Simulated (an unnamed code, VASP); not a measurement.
**One calculation of CaZrN, two programs**

The input INCAR:

```
ALGO = Normal ; EDIFF = 1E-7
EDIFFG = -0.04 ; ENCUT = 600
GGA = PE ; IBRION = 2
ISIF = 3 ; ISMEAR = 0
LASPH = T ; LCHARG = F
LREAL = F ; LWAVE = F
NELM = 60 ; NSW = 90
PREC = Accurate ; SIGMA = 0.1
```

File KPOINTS:

```
k-points
0
Gamma
  6 6 2
```

Contents of POSCAR:

```
CaZrN
1.0
    2.7185337900      0.0000000000      0.0000000000
    0.0000000000      2.7185337900      0.0000000000
    0.0000000000      0.0000000000      7.9047760300
Ca Zr N
1 1 1
Direct
    0.5000000000      0.5000000000      0.0000000000
    0.5000000000      0.5000000000      0.5000000000
    0.0000000000      0.0000000000      0.5000000000
```

Input for the unnamed code:

```yaml
crystal:
  lattice:
    - [2.71853379, 0.0, 0.0]
    - [0.0, 2.71853379, 0.0]
    - [0.0, 0.0, 7.90477603]
  atoms:
    - { symbol: Ca, position: [0.5, 0.5, 0.0] }
    - { symbol: Zr, position: [0.5, 0.5, 0.5] }
    - { symbol: "N", position: [0.0, 0.0, 0.5] }
basis:
  ecutwfc: 420
kpoints:
  mp_grid: { grid: [6, 6, 2] }
hamiltonian:
  xc: pbe
scf:
  occupations: { method: gaussian, width: 0.1 }
  lower_state_search: "off"
output:
  forces: true
  stress: true
  eigenvalues: true
relax:
  adjacent_minimum: "off"
  f_tol: 0.04
  max_steps: 70
  cell: { stress_tol: 0.4 }
```

Alike in both runs: task relaxation of cell and atoms; functional PBE; k mesh 6 × 6 × 2; occupations gaussian, width 0.1 eV; no spin polarisation.

|  | VASP | unnamed code |
| --- | --- | --- |
| version | VASP 6.6.1 | unnamed code |
| potentials or method | VASP PAW PBE potentials, release 64 (Ca_sv, Zr_sv, N), cutoff 600 eV | scalar-relativistic, plane waves, PAW |
| valence electrons in the cell | 27 | 27 |

The unnamed code gave:

| Item | Value |
| --- | --- |
| gap on the k mesh at the Fermi level, each at its own relaxed structure (eV) | none |
| relaxed volume (Å³/atom) | 24.24 |
| relaxed cell length with the largest relative difference (Å) | 7.423 |

**Question.** Which values does VASP return?

**Answer.** gap on the k mesh at the Fermi level, each at its own relaxed structure (eV): none; relaxed volume (Å³/atom): 24.26; relaxed cell length with the largest relative difference (Å): 7.413.

A gap of «none» marks a metal or a gap that the smearing closes.

The k mesh is coarse, so the values compare programs but aren't converged. Noted on VASP's run: the volume moved by over 15 %.

Cost of the runs:

|  | unnamed code | VASP |
| --- | --- | --- |
| wall time | 10 s | not given |
| run on | 1 thread | 1 core |
| processor | Intel Xeon 6975P-C (Granite Rapids) | virtual AMD Turin |
| launch command | `dft run input.yaml --threads 1 --pin off --max-ram 2560MiB --backend cpu --events-out ev --progress --plain --runs-dir out` | `mpirun -np 1 vasp_std > vasp.out` |

Each time is that of a single run on a shared host, so it is rough. The unnamed code's time covers its whole relaxation, of 9 steps. The unnamed code was a development build. These times show the scale of the cost.
